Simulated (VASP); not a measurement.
# AgBr in VASP: further runs

AgBr is run at these levels: PBEsol; tasks: single point.

Everything below comes from runs of VASP 6.6.1. Logs are shortened: lines on timing, memory, paths and dates and some standing lists are left out, and cuts for length are marked.

### 1 The cell of the first run

Symmetry: R3m, No. 160, trigonal system. Conventional cell: a = 4.013 Å, b = 4.013 Å, c = 9.830 Å, α = 90.00°, β = 90.00°, γ = 120.00°. Within 3.7 Å of Ag (site symmetry 3m) lie 6 Br at 2.83 to 2.85 Å. Within 3.7 Å of Br (site symmetry 3m) lie 6 Ag at 2.83 to 2.85 Å.

### 2 Single point, PBEsol, non-collinear spin, zero start, spin-orbit coupling (-0.01, -0.01] A)

Input file INCAR:

```
  ALGO = Normal
  EDIFF = 1E-6
  ENCUT = 500
  GGA = PS
  GGA_COMPAT = F
  ISIF = 2
  ISMEAR = -1
  LASPH = T
  LCHARG = T
  LMAXMIX = 4
  LORBIT = 11
  LORBMOM = T
  LREAL = F
  LSORBIT = T
  LVHAR = T
  LWAVE = F
  MAGMOM = 0 0 0 0 0 0
  NBANDS = 30
  NELM = 200
  PREC = Accurate
  SIGMA = 0.01
```

Input file KPOINTS:

```
k-points
0
Gamma
  6 6 6
```

Input file POSCAR:

```
AgBr
1.0
    0.0000000000      2.8376895004      2.8376895004
    2.8376895004      0.0000000000      2.8376895004
    2.8376895004      2.8376895004      0.0000000000
Ag Br
1 1
Direct
   -0.0017619969     -0.0017619969     -0.0017619969
    0.5000000000      0.5000000000      0.5000000000
```

Potentials or basis: VASP PAW PBE potentials, release 64 (Ag, Br).

On the command line:

```
> cat potpaw_PBE.64/Ag/POTCAR potpaw_PBE.64/Br/POTCAR > POTCAR
> mpirun -np 1 vasp_ncl > vasp.out
```

OUTCAR:

```text
EDIFF = 1E-6
   ENCUT = 500
   GGA = PS
   ISIF = 2
   ISMEAR = -1
   LASPH = T
   LORBIT = 11
   LREAL = F
   LSORBIT = T
   NELM = 200
   PREC = Accurate

 ion  position               nearest neighbor table
   1  0.998  0.998  0.998-   2 2.83   2 2.83   2 2.83   2 2.85   2 2.85   2 2.85
   2  0.500  0.500  0.500-   1 2.83   1 2.83   1 2.83   1 2.85   1 2.85   1 2.85

  LATTYP: Found a face centered cubic cell.
 ALAT       =     5.6753790008

  Lattice vectors:

 A1 = (   0.0000000000,   2.8376895004,   2.8376895004)
 A2 = (   2.8376895004,   0.0000000000,   2.8376895004)
 A3 = (   2.8376895004,   2.8376895004,   0.0000000000)

Analysis of symmetry for initial positions (statically):
=====================================================================
 Subroutine PRICEL returns:
 Original cell was already a primitive cell.

 Routine SETGRP: Setting up the symmetry group for a
 face centered cubic supercell.

 Subroutine GETGRP returns: Found  6 space group operations
 (whereof  6 operations were pure point group operations)
 out of a pool of 48 trial point group operations.

The static configuration has the point symmetry C_3v.

Analysis of symmetry for dynamics (positions and initial velocities):
=====================================================================
 Subroutine PRICEL returns:
 Original cell was already a primitive cell.

 Routine SETGRP: Setting up the symmetry group for a
 face centered cubic supercell.

 Subroutine GETGRP returns: Found  6 space group operations
 (whereof  6 operations were pure point group operations)
 out of a pool of 48 trial point group operations.

The dynamic configuration has the point symmetry C_3v.

Analysis of structural, dynamic, and magnetic symmetry:
=====================================================================
 Subroutine PRICEL returns:
 Original cell was already a primitive cell.

 Routine SETGRP: Setting up the symmetry group for a
 face centered cubic supercell.

 Subroutine GETGRP returns: Found  6 space group operations
 (whereof  6 operations were pure point group operations)
 out of a pool of 48 trial point group operations.

The overall configuration has the point symmetry C_3v.

 Subroutine INISYM returns: Found  6 space group operations
 (whereof  6 operations are pure point group operations),
 and found     1 'primitive' translations

[... 969 lines left out ...]
 -----------------------------------------------------------------------------------
    total drift:                               -0.000094     -0.000094     -0.000094

  FREE ENERGIE OF THE ION-ELECTRON SYSTEM (eV)
  ---------------------------------------------------
  free  energy   TOTEN  =        -5.7451946058 eV

  energy  without entropy=       -5.7451946058  energy(sigma->0) =       -5.74519461

 orbital moment (x)

 # of ion     p       d       tot
 ----------------------------------------
  1         0.000   0.000   0.000
  2         0.000   0.000   0.000
 ----------------------------------------
            0.000   0.000   0.000

 orbital moment (y)

 # of ion     p       d       tot
 ----------------------------------------
  1        -0.000  -0.000  -0.000
  2         0.000  -0.000  -0.000
 ----------------------------------------
            0.000  -0.000  -0.000

 orbital moment (z)

 # of ion     p       d       tot
 ----------------------------------------
  1         0.000   0.000   0.000
  2         0.000   0.000   0.000
 ----------------------------------------
            0.000   0.000   0.000

 Spin-Orbit-Coupling matrix elements

 Ion:    1  E_soc:     -0.0406138
 l=   1
     0.0000000    -0.0011847    -0.0011847
    -0.0011847     0.0000000    -0.0011847
    -0.0011847    -0.0011847     0.0000000
 l=   2
     0.0000000    -0.0011269     0.0000000    -0.0011269    -0.0044574
    -0.0011269     0.0000000    -0.0033430    -0.0011269    -0.0011143
     0.0000000    -0.0033430     0.0000000    -0.0033430     0.0000000
    -0.0011269    -0.0011269    -0.0033430     0.0000000    -0.0011143
    -0.0044574    -0.0011143     0.0000000    -0.0011143     0.0000000
 l=   3
     0.0000000     0.0000000     0.0000000     0.0000000     0.0000000     0.0000000     0.0000000
     0.0000000     0.0000000     0.0000000     0.0000000     0.0000000     0.0000000     0.0000000
     0.0000000     0.0000000     0.0000000     0.0000000     0.0000000     0.0000000     0.0000000
     0.0000000     0.0000000     0.0000000     0.0000000     0.0000000     0.0000000     0.0000000
     0.0000000     0.0000000     0.0000000     0.0000000     0.0000000     0.0000000     0.0000000
     0.0000000     0.0000000     0.0000000     0.0000000     0.0000000     0.0000000     0.0000000
     0.0000000     0.0000000     0.0000000     0.0000000     0.0000000     0.0000000     0.0000000

 Ion:    2  E_soc:     -0.0574020
 l=   1
     0.0000000    -0.0095522    -0.0095522
    -0.0095522     0.0000000    -0.0095522
    -0.0095522    -0.0095522     0.0000000
 l=   2
     0.0000000     0.0000004     0.0000000     0.0000004    -0.0000152
     0.0000004     0.0000000    -0.0000114     0.0000004    -0.0000038
     0.0000000    -0.0000114     0.0000000    -0.0000114     0.0000000
     0.0000004     0.0000004    -0.0000114     0.0000000    -0.0000038
    -0.0000152    -0.0000038     0.0000000    -0.0000038     0.0000000
 l=   3
     0.0000000     0.0000000     0.0000000     0.0000000     0.0000000     0.0000000     0.0000000
     0.0000000     0.0000000     0.0000000     0.0000000     0.0000000     0.0000000     0.0000000
     0.0000000     0.0000000     0.0000000     0.0000000     0.0000000     0.0000000     0.0000000
     0.0000000     0.0000000     0.0000000     0.0000000     0.0000000     0.0000000     0.0000000
     0.0000000     0.0000000     0.0000000     0.0000000     0.0000000     0.0000000     0.0000000
     0.0000000     0.0000000     0.0000000     0.0000000     0.0000000     0.0000000     0.0000000
     0.0000000     0.0000000     0.0000000     0.0000000     0.0000000     0.0000000     0.0000000

 total charge

# of ion       s       p       d       tot
------------------------------------------
    1        0.240   0.169   9.338   9.747
    2        1.610   3.171   0.032   4.813
--------------------------------------------------
tot          1.849   3.341   9.369  14.559

 magnetization (x)

# of ion       s       p       d       tot
------------------------------------------
    1       -0.000   0.000   0.000  -0.000
    2        0.000   0.000   0.000   0.000
--------------------------------------------------
tot         -0.000   0.000   0.000  -0.000

 magnetization (y)

# of ion       s       p       d       tot
------------------------------------------
    1       -0.000   0.000   0.000  -0.000
    2        0.000   0.000   0.000   0.000
--------------------------------------------------
tot         -0.000   0.000   0.000  -0.000

 magnetization (z)

# of ion       s       p       d       tot
------------------------------------------
    1        0.000   0.000   0.000   0.000
    2        0.000   0.000   0.000   0.000
--------------------------------------------------
tot          0.000   0.000   0.000   0.000
```

OSZICAR:

```text
N       E                     dE             d eps       ncg     rms          rms(c)
DAV:   1     0.111795458503E+03    0.11180E+03   -0.81264E+03  3392   0.105E+03
DAV:   2    -0.658851100588E-01   -0.11186E+03   -0.10519E+03  3764   0.246E+02
DAV:   3    -0.583166666752E+01   -0.57658E+01   -0.57211E+01  3934   0.557E+01
DAV:   4    -0.587507729720E+01   -0.43411E-01   -0.43397E-01  3790   0.527E+00
DAV:   5    -0.587546788451E+01   -0.39059E-03   -0.39058E-03  3964   0.491E-01    0.729E+00
DAV:   6    -0.574803312339E+01    0.12743E+00   -0.27535E-01  3924   0.771E+00    0.478E+00
DAV:   7    -0.574616217199E+01    0.18710E-02   -0.63599E-02  3834   0.172E+00    0.194E+00
DAV:   8    -0.574528795163E+01    0.87422E-03   -0.41925E-03  3796   0.745E-01    0.701E-01
DAV:   9    -0.574519791345E+01    0.90038E-04   -0.26539E-04  3906   0.156E-01    0.149E-01
DAV:  10    -0.574518850651E+01    0.94069E-05   -0.11200E-04  3792   0.138E-01    0.260E-02
DAV:  11    -0.574519363666E+01   -0.51301E-05   -0.11440E-05  3816   0.495E-02    0.902E-03
DAV:  12    -0.574519466803E+01   -0.10314E-05   -0.24009E-06  3822   0.135E-02    0.590E-03
DAV:  13    -0.574519460584E+01    0.62196E-07   -0.19294E-07  2130   0.334E-03
   1 F= -.57451946E+01 E0= -.57451946E+01  d E =-.766786E-11  mag=    -0.0000     0.0000    -0.0000
```

stdout:

```text
POSCAR found type information on POSCAR AgBr
 POSCAR found :  2 types and       2 ions
 scaLAPACK will be used
 -----------------------------------------------------------------------------
|                                                                             |
|                                                                             |
|     You enforced a specific xc type in the INCAR file but a different       |
|     I HOPE YOU KNOW WHAT YOU ARE DOING!                                     |
|                                                                             |
 -----------------------------------------------------------------------------

 LDA part: xc-table for (Slater+PW92), standard interpolation
 POSCAR, INCAR and KPOINTS ok, starting setup
 FFT: planning ... GRIDC
 FFT: planning ... GRID_SOFT
 FFT: planning ... GRID
 WAVECAR not read
 entering main loop
```

Wall time 1.9 min (1 thread of AMD EPYC 7R13 (Zen 3), shared host); peak memory 0.3 GiB.

Results:

```
Free energy                                           : -5.7452 eV
Pressure                                              : 0.0 GPa
Largest force                                         : 0.022 eV/Å
Net moment                                            : 0.00 μB per cell
Valence electrons inside the program's atomic spheres : Ag 9.75; Br 4.81
```

Forces in eV/Å, atoms in the order of the input:
```
Ag   0.013  0.013  0.013
Br  -0.013 -0.013 -0.013
```

Moments on the atoms (μB; x, y, z):
```
Ag  0.00 0.00 0.00
Br  0.00 0.00 0.00
```

Caveat: the cell differs from its parent crystal (-0.01, -0.01] A); the PAW data sets were made with another functional, which shifts forces and pressure a little.

### 3 Single point, PBEsol

Input file INCAR:

```
PREC     = Accurate       # precision mode
ENCUT    = 500            # plane-wave cutoff, eV
EDIFF    = 1E-6           # SCF threshold, eV
ISMEAR   = 0              # smearing method
SIGMA    = 0.01           # smearing width, eV
LREAL    = False          # projectors in reciprocal space
LASPH    = True           # aspherical terms in the spheres
NELM     = 120            # most SCF steps
ALGO     = Normal         # electronic algorithm
ISIF     = 2              # what is computed and relaxed
LWAVE    = False          # write WAVECAR
LCHARG   = False          # write CHGCAR
GGA      = PS             # functional
NBANDS   = 16             # bands
GGA_COMPAT= False
```

Input file KPOINTS:

```
Automatic mesh
0
Gamma
  6 6 6
```

POSCAR, as its differences from that of step 2:

```diff
@@ -8,3 +8,3 @@
 Direct
-   -0.0017619969     -0.0017619969     -0.0017619969
+    0.0000000000      0.0000000000      0.0000000000
     0.5000000000      0.5000000000      0.5000000000
```

Potentials or basis: VASP PAW PBE potentials, release 64 (Ag, Br).

On the command line:

```
> cat potpaw_PBE.64/Ag/POTCAR potpaw_PBE.64/Br/POTCAR > POTCAR
> mpirun -np 1 vasp_std > vasp.out
```

Wall time 7 s (1 thread of AMD EPYC 9R45 (Zen 5), shared host); peak memory 0.14 GiB.

It converged, with:

```
Free energy            : -5.6965 eV
Pressure               : 0.0 GPa
Band gap on the k mesh : 0.50 eV (least direct gap 2.57 eV)
```

Levels at points of the mesh, in eV from the valence-band top:
```csv
k point,band 7,band 8,band 9,band 10,band 11,band 12
"(0.00, 0.00, 0.00)",-2.07,-2.07,-2.07,0.50,9.80,9.80
"(0.50, 0.00, 0.00)",-2.28,0.00,0.00,3.45,6.56,6.56
"(0.50, 0.50, 0.00)",-2.52,-2.52,-2.40,1.39,6.84,9.04
```

Caveat: the PAW data sets were made with another functional, which shifts forces and pressure a little.
